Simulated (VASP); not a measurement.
# Si2Te4S (Immm) in VASP: further runs

The runs below take Si2Te4S through single point, with PBE.

All numbers are computed with VASP 6.6.1; they aren't measurements. Logs are shortened: lines on timing, memory, paths and dates and some standing lists are left out, and cuts for length are marked.

### 1 The cell of the first run

Symmetry: Immm, No. 71, orthorhombic system. Conventional cell: a = 6.264 Å, b = 7.756 Å, c = 8.004 Å, α = 90.00°, β = 90.00°, γ = 90.00°. Si (site symmetry mmm) has 4 Te at 2.82 Å within 3.7 Å. Si (site symmetry mmm) has 4 Te at 2.70 Å and 2 S at 3.13 Å within 3.6 Å. Te (site symmetry m) has 6 Si at 2.70 to 4.25 Å and 3 S at 2.87 to 4.13 Å and 6 Te at 3.14 to 4.07 Å within 4.3 Å. Within 3.8 Å of S (site symmetry mmm) lie 4 Te at 2.87 Å and 2 Si at 3.13 Å.

The cell was generated, and may not be a known phase.

### 2 Single point, PBE

The input, INCAR:

```
SYSTEM = Si2Te4S
ALGO = Normal
EDIFF = 1E-6
ENCUT = 500
GGA = PE
GGA_COMPAT = .False.
ISIF = 2
ISMEAR = 0
LASPH = .True.
LCHARG = .False.
LREAL = .False.
LWAVE = .False.
NBANDS = 28
NELM = 120
PREC = Accurate
SIGMA = 0.2
```

The input, KPOINTS:

```
k-points
0
Gamma
  3 3 3
  0 0 0
```

The input, POSCAR:

```
Si2Te4S
1.0
   -3.8777772066      3.1321597059      4.0019933121
    3.8777772066     -3.1321597059      4.0019933121
    3.8777772066      3.1321597059     -4.0019933121
Si Te S
2 4 1
Direct
    0.5000000000      0.5000000000      0.0000000000
    0.5000000000      0.0000000000      0.5000000000
    0.2545184272      0.5158955104      0.2613770832
    0.7454815728      0.0068586560      0.2613770832
    0.2545184272      0.9931413440      0.7386229168
    0.7454815728      0.4841044896      0.7386229168
    0.0000000000      0.0000000000      0.0000000000
```

Potentials or basis: VASP PAW PBE potentials, release 64 (Si, Te, S).

Command:

```
$ cat potpaw_PBE.64/Si/POTCAR potpaw_PBE.64/Te/POTCAR potpaw_PBE.64/S/POTCAR > POTCAR
$ mpirun -np 1 vasp_std > vasp.out
```

OUTCAR:

```text
SYSTEM = Si2Te4S
   EDIFF = 1E-6
   ENCUT = 500
   GGA = PE
   ISIF = 2
   ISMEAR = 0
   LASPH = .True.
   LREAL = .False.
   NELM = 120
   PREC = Accurate

 ion  position               nearest neighbor table
   1  0.500  0.500  0.000-   4 2.82   5 2.82   6 2.82   3 2.82
   2  0.500  0.000  0.500-   4 2.70   5 2.70   3 2.70   6 2.70
   3  0.255  0.516  0.261-   2 2.70   1 2.82   7 2.87   6 3.14   6 3.14
   4  0.745  0.007  0.261-   2 2.70   1 2.82   7 2.87   5 3.14   5 3.14
   5  0.255  0.993  0.739-   2 2.70   1 2.82   7 2.87   4 3.14   4 3.14
   6  0.745  0.484  0.739-   2 2.70   1 2.82   7 2.87   3 3.14   3 3.14
   7  0.000  0.000  0.000-   3 2.87   6 2.87   5 2.87   4 2.87

  LATTYP: Found a body centered orthorhombic cell.
 ALAT       =     6.2643194118
 B/A-ratio  =     1.2380521974
 C/A-ratio  =     1.2777104898

  Lattice vectors:

 A1 = (   3.8777772066,   3.1321597059,   4.0019933121)
 A2 = (  -3.8777772066,  -3.1321597059,   4.0019933121)
 A3 = (   3.8777772066,  -3.1321597059,  -4.0019933121)

Analysis of symmetry for initial positions (statically):
=====================================================================
 Subroutine PRICEL returns:
 Original cell was already a primitive cell.

 Routine SETGRP: Setting up the symmetry group for a
 body centered orthorhombic supercell.

 Subroutine GETGRP returns: Found  8 space group operations
 (whereof  8 operations were pure point group operations)
 out of a pool of  8 trial point group operations.

The static configuration has the point symmetry D_2h.

Analysis of symmetry for dynamics (positions and initial velocities):
=====================================================================
 Subroutine PRICEL returns:
 Original cell was already a primitive cell.

 Routine SETGRP: Setting up the symmetry group for a
 body centered orthorhombic supercell.

 Subroutine GETGRP returns: Found  8 space group operations
 (whereof  8 operations were pure point group operations)
 out of a pool of  8 trial point group operations.

The dynamic configuration has the point symmetry D_2h.

 Subroutine INISYM returns: Found  8 space group operations
 (whereof  8 operations are pure point group operations),
 and found     1 'primitive' translations

----------------------------------------------------------------------------------------

                                     Primitive cell

  volume of cell :     194.4299

  direct lattice vectors                    reciprocal lattice vectors
    -3.877777207  3.132159706  4.001993312     0.000000000  0.159634261  0.124937740
     3.877777207 -3.132159706  4.001993312     0.128939847  0.000000000  0.124937740
     3.877777207  3.132159706 -4.001993312     0.128939847  0.159634261  0.000000000

  length of vectors
     6.392458913  6.392458913  6.392458913     0.202712940  0.179540867  0.205203756

  position of ions in fractional coordinates (direct lattice)
     0.500000000  0.500000000  0.000000000
     0.500000000  0.000000000  0.500000000
     0.254518427  0.515895510  0.261377083
     0.745481573  0.006858656  0.261377083
     0.254518427  0.993141344  0.738622917
     0.745481573  0.484104490  0.738622917
     0.000000000  0.000000000  0.000000000

  ion indices of the primitive-cell ions
   primitive index   ion index
                 1           1
                 2           2
                 3           3
                 4           4
                 5           5
                 6           6
                 7           7

----------------------------------------------------------------------------------------

 KPOINTS: k-points

Automatic generation of k-mesh.
 Grid dimensions read from file:
 generate k-points for:    3    3    3

 Generating k-lattice:

  Cartesian coordinates                     Fractional coordinates (reciprocal lattice)
     0.000000000  0.053211420  0.041645913     0.333333333  0.000000000  0.000000000
     0.042979949  0.000000000  0.041645913     0.000000000  0.333333333  0.000000000
     0.042979949  0.053211420  0.000000000     0.000000000  0.000000000  0.333333333

  Length of vectors
     0.067570980  0.059846956  0.068401252

  Shift w.r.t. Gamma in fractional coordinates (k-lattice)
     0.000000000  0.000000000  0.000000000

 Subroutine IBZKPT returns following result:
 ===========================================

 Found      8 irreducible k-points:

 Following reciprocal coordinates:
            Coordinates               Weight
  0.000000  0.000000  0.000000      1.000000
  0.333333  0.000000 -0.000000      4.000000
  0.000000  0.333333  0.000000      4.000000
  0.333333  0.333333 -0.000000      8.000000
 -0.333333  0.333333  0.000000      4.000000
 -0.333333  0.333333  0.333333      2.000000
  0.333333 -0.333333  0.333333      2.000000
 -0.333333 -0.333333  0.333333      2.000000
   k-points           NKPTS =      8   k-points in BZ     NKDIM =      8   number of bands    NBANDS=     28
   number of dos      NEDOS =    301   number of ions     NIONS =      7
   total plane-waves  NPLWV = 110592
   dimension x,y,z NGX =    48 NGY =   48 NGZ =   48
   dimension x,y,z NGXF=    96 NGYF=   96 NGZF=   96
   ions per type =               2   4   1
   NGX,Y,Z   is equivalent  to a cutoff of  12.48, 12.48, 12.48 a.u.
   NGXF,Y,Z  is equivalent  to a cutoff of  24.97, 24.97, 24.97 a.u.
 SYSTEM =  Si2Te4S
   PREC   = accura    normal or accurate (medium, high low for compatibility)
   ISTART =      0    job   : 0-new  1-cont  2-samecut
   ICHARG =      2    charge: 1-file 2-atom 10-const
   ISPIN  =      1    spin polarized calculation?
   LNONCOLLINEAR =      F non collinear calculations
   LSORBIT =      F    spin-orbit coupling
   LASPH  =      T    aspherical Exc in radial PAW
   ENCUT  =  500.0 eV  36.75 Ry    6.06 a.u.  11.65 11.65 11.65*2*pi/ulx,y,z
   NELM   =    120;   NELMIN=  2; NELMDL= -5     # of ELM steps
   EDIFF  = 0.1E-05   stopping-criterion for ELM
   LREAL  =      F    real-space projection
   EDIFFG = 0.1E-04   stopping-criterion for IOM
   NSW    =      0    number of steps for IOM
   IBRION =     -1    ionic relax: 0-MD 1-quasi-New 2-CG
   NFREE  =      0    steps in history (QN), initial steepest desc. (CG)
   ISIF   =      2    stress and relaxation
   ISYM   =      2    0-nonsym 1-usesym 2-fastsym
   POTIM  = 0.5000    time-step for ionic-motion
   TEBEG  =    0.0;   TEEND  =   0.0 temperature during run
   PSTRESS=    0.0 pullay stress
   NELECT =      38.0000    total number of electrons
   NUPDOWN=      -1.0000    fix difference up-down
   EMIN   =  10.00;   EMAX   =-10.00  energy-range for DOS
   EFERMI =   0.00;   METHOD = LEGACY
   ISMEAR =     0;   SIGMA  =   0.20  broadening in eV -4-tet -1-fermi 0-gaus
   EFERMI_NEDOS =   21; number of points for ismear=-14 and -15
   IALGO  =     38    algorithm
   IMIX   =      4    mixing-type and parameters
     AMIX     =   0.40;   BMIX     =  1.00
     AMIX_MAG =   1.60;   BMIX_MAG =  1.00
  volume/ion in A,a.u.               =      27.78       187.44
  Fermi-wavevector in a.u.,A,eV,Ry     =   0.950054  1.795342 12.280656  0.902603
  Thomas-Fermi vector in A             =   2.078395
   LORBIT       =      0    0 simple, 1 ext, 2 COOP (PROOUT), +10 PAW based schemes
   GGA     = PE    functional components
   LHFCALC =     F    Hartree Fock is set to
   AEXX    =    0.0000 exact exchange contribution
   IVDW    =     0    specifies the selected vdW correction
   LEPSILON=     F    determine dielectric tensor
   LRPA    =     F    only Hartree local field effects (RPA)
 non-spin polarized calculation
 Gauss-broadening in eV      SIGMA  =   0.20
  energy-cutoff  :      500.00
  volume of cell :      194.43
 maximum number of plane-waves:      4955
 NGX is ok and might be reduce to    48

 number of electron      38.0000001 magnetization

 Free energy of the ion-electron system (eV)
  ---------------------------------------------------
  ext. energy  EPLUGINS =         0.00000000
  ---------------------------------------------------
  free energy    TOTEN  =       -25.02603299 eV

  energy without entropy =      -24.93795180  energy(sigma->0) =      -24.98199240

 E-fermi :   6.0035     XC(G=0):  -9.3021

 val. band max:        5.9724566884   @ k =   0.3333   0.3333  -0.0000
 cond. band min:       6.0777812628   @ k =   0.3333  -0.3333   0.3333
 fundamental gap:      0.1053245744
 Fermi energy:         6.0034654339

 k-point     1 :       0.0000    0.0000    0.0000
  band No.  band energies     occupation
      1      -7.9457      2.00000
      2      -5.7612      2.00000
      3      -5.6776      2.00000
      4      -4.6147      2.00000
      5      -4.5144      2.00000
      6      -1.6206      2.00000
[... 20 lines left out ...]
     27      10.1013      0.00000
     28      11.2464      0.00000

 k-point     2 :       0.3333    0.0000   -0.0000
  band No.  band energies     occupation
      1      -7.5212      2.00000
      2      -6.2000      2.00000
      3      -5.6105      2.00000
      4      -4.9975      2.00000
      5      -4.9611      2.00000
      6      -1.9764      2.00000
[... 20 lines left out ...]
     27      10.1733      0.00000
     28      10.4084      0.00000

 k-point     3 :       0.0000    0.3333    0.0000
  band No.  band energies     occupation
      1      -7.6185      2.00000
      2      -6.3233      2.00000
      3      -5.8865      2.00000
      4      -4.6853      2.00000
      5      -4.3551      2.00000
      6      -1.2518      2.00000
[... 20 lines left out ...]
     27      10.2073      0.00000
     28      10.6399      0.00000

 k-point     4 :       0.3333    0.3333   -0.0000
  band No.  band energies     occupation
      1      -7.2156      2.00000
      2      -6.3106      2.00000
      3      -6.1517      2.00000
      4      -5.1747      2.00000
      5      -4.6811      2.00000
      6      -1.4784      2.00000
[... 20 lines left out ...]
     27      10.2385      0.00000
     28      10.4000      0.00000

 k-point     5 :      -0.3333    0.3333    0.0000
  band No.  band energies     occupation
      1      -7.5273      2.00000
      2      -6.0551      2.00000
      3      -5.6368      2.00000
      4      -5.1020      2.00000
      5      -5.1015      2.00000
      6      -1.6061      2.00000
[... 20 lines left out ...]
     27      10.1796      0.00000
     28      10.3690      0.00000

 k-point     6 :      -0.3333    0.3333    0.3333
  band No.  band energies     occupation
      1      -7.3046      2.00000
      2      -6.3424      2.00000
      3      -6.2304      2.00000
      4      -5.1633      2.00000
      5      -4.0558      2.00000
      6      -1.5895      2.00000
[... 20 lines left out ...]
     27       9.6220      0.00000
     28       9.6918      0.00000

 k-point     7 :       0.3333   -0.3333    0.3333
  band No.  band energies     occupation
      1      -7.1536      2.00000
      2      -6.1545      2.00000
      3      -6.0429      2.00000
      4      -5.7112      2.00000
      5      -4.4965      2.00000
      6      -1.9266      2.00000
[... 20 lines left out ...]
     27       9.7586      0.00000
     28      10.0102      0.00000

 k-point     8 :      -0.3333   -0.3333    0.3333
  band No.  band energies     occupation
      1      -7.3049      2.00000
      2      -6.3872      2.00000
      3      -6.2525      2.00000
      4      -5.0203      2.00000
      5      -4.0117      2.00000
      6      -1.9253      2.00000
[... 20 lines left out ...]
     27       9.5785      0.00000
     28       9.6703      0.00000

------------------------ aborting loop because EDIFF is reached ----------------------------------------

  FORCE on cell =-STRESS in cart. coord.  units (eV):
  Direction    XX          YY          ZZ          XY          YZ          ZX
  --------------------------------------------------------------------------------------
  -------------------------------------------------------------------------------------
  Total       -0.2488765     -0.3244187     -0.2530130     -0.0000000      0.0000000      0.0000000
  in kB       -2.0508384     -2.6733349     -2.0849242     -0.0000000      0.0000000      0.0000000
  external PRESSURE =      -2.2696992 kB  Pullay stress =       0.0000000 kB

 VOLUME and BASIS-vectors are now :
 -----------------------------------------------------------------------------
  energy-cutoff  :      500.00
  volume of cell :      194.43
      direct lattice vectors                 reciprocal lattice vectors
    -3.877777207  3.132159706  4.001993312     0.000000000  0.159634261  0.124937740
     3.877777207 -3.132159706  4.001993312     0.128939847  0.000000000  0.124937740
     3.877777207  3.132159706 -4.001993312     0.128939847  0.159634261  0.000000000

 POSITION                                       TOTAL-FORCE (eV/Angst)
 -----------------------------------------------------------------------------------
      0.00000      0.00000      4.00199        -0.000000     -0.000000     -0.000000
      0.00000      3.13216      0.00000        -0.000000     -0.000000     -0.000000
      2.02712      0.00000      2.03716        -0.023333     -0.000000     -0.024161
     -1.85065      3.13216      1.96483        -0.023333     -0.000000      0.024161
      5.72843     -0.00000      2.03716         0.023333      0.000000     -0.024161
      1.85065      3.13216      1.96483         0.023333      0.000000      0.024161
      0.00000      0.00000      0.00000         0.000000      0.000000     -0.000000
 -----------------------------------------------------------------------------------
    total drift:                               -0.000000     -0.000000      0.000000

  FREE ENERGIE OF THE ION-ELECTRON SYSTEM (eV)
  ---------------------------------------------------
  free  energy   TOTEN  =       -25.0260329938 eV

  energy  without entropy=      -24.9379517967  energy(sigma->0) =      -24.98199240
```

Run time: 51 s. Hardware: 1 thread of Intel Xeon 8481C, shared host; peak memory 0.33 GiB.

Results:

```yaml
Free_energy: -25.0260 eV
Pressure: -0.2 GPa
Largest_force: 0.034 eV/Å
Band_gap_on_the_k_mesh: zero (bands 19 and 20 overlap by 0.45 eV)
```

Forces on the atoms (eV/Å):
```
Si   0.000  0.000  0.000
Si   0.000  0.000  0.000
Te  -0.023  0.000 -0.024
Te  -0.023  0.000  0.024
Te   0.023  0.000 -0.024
Te   0.023  0.000  0.024
S    0.000  0.000  0.000
```

Levels at points of the mesh, in eV from the Fermi level:
```tsv
k point	band 15	band 16	band 17	band 18	band 19	band 20	band 21	band 22	band 23	band 24
(0.00, 0.00, 0.00)	-1.33	-0.79	-0.51	-0.28	-0.27	0.15	1.00	1.04	2.88	3.09
```

Caveat: the k points lie up to 0.42 Å⁻¹ apart; spin-orbit coupling is left out, which moves the levels of the heavy elements.

[end of part 1 of 2]

The gap in the log of VASP goes by the Fermi energy; the results here count the filled bands.